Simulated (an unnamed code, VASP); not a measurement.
## Li3SeF in VASP and in the unnamed code

```xyz
5
Lattice="3.9966 0.0000 0.0000 0.0000 3.9966 0.0000 0.0000 0.0000 3.9966" Properties=species:S:1:pos:R:3 pbc="T T T"
Li    1.9983    0.0000    0.0000
Li    0.0000    1.9983    0.0000
Li    0.0000    0.0000    1.9983
Se    1.9983    1.9983    1.9983
F     0.0000    0.0000    0.0000
```

Alike in both runs: task single point; functional r2SCAN; k mesh 6 × 6 × 6; occupations gaussian, width 0.02 eV; no spin polarisation.

```csv
,VASP,unnamed code
version,VASP 6.6.1,unnamed code
potentials or method,"VASP PAW PBE potentials, release 64 (Li_sv, Se, F)","scalar-relativistic, plane waves, PAW"
plane-wave cutoff (eV),520,500
valence electrons in the cell,22,32
```

|  | VASP | unnamed code | unnamed code less VASP |
| --- | --- | --- | --- |
| gap on the k mesh at the Fermi level (eV) | 4.74 | 4.58 | -0.159 |
| least direct gap on the mesh (eV) | 4.81 | 4.72 | -0.087 |

VASP's potentials were made for PBE, not for r2SCAN. VASP's potentials hold 22 valence electrons a cell and the unnamed code's 32, so a difference there can come from the potentials and not from the codes.

Noted on VASP's run: the cutoff is under 1.25 times that of the potentials, so the pressure is a little rough.

Time and hardware:

|  | VASP | unnamed code |
| --- | --- | --- |
| wall time | not given | 44 s |
| run on | 1 core | 1 thread |
| processor | Intel Xeon Platinum 8259CL (Skylake/Cascade Lake) | Arm Neoverse V1 |
| launch command | `mpirun -np 1 vasp_std > vasp.out` | `dft run input.yaml --threads 1 --pin off --max-ram 2048MiB --backend cpu --events-out ev --progress --plain --runs-dir out` |

Each time is that of a single run on a shared host, so it is rough. A run may also have computed things that aren't shown. The unnamed code was a development build. These times show the scale of the cost.
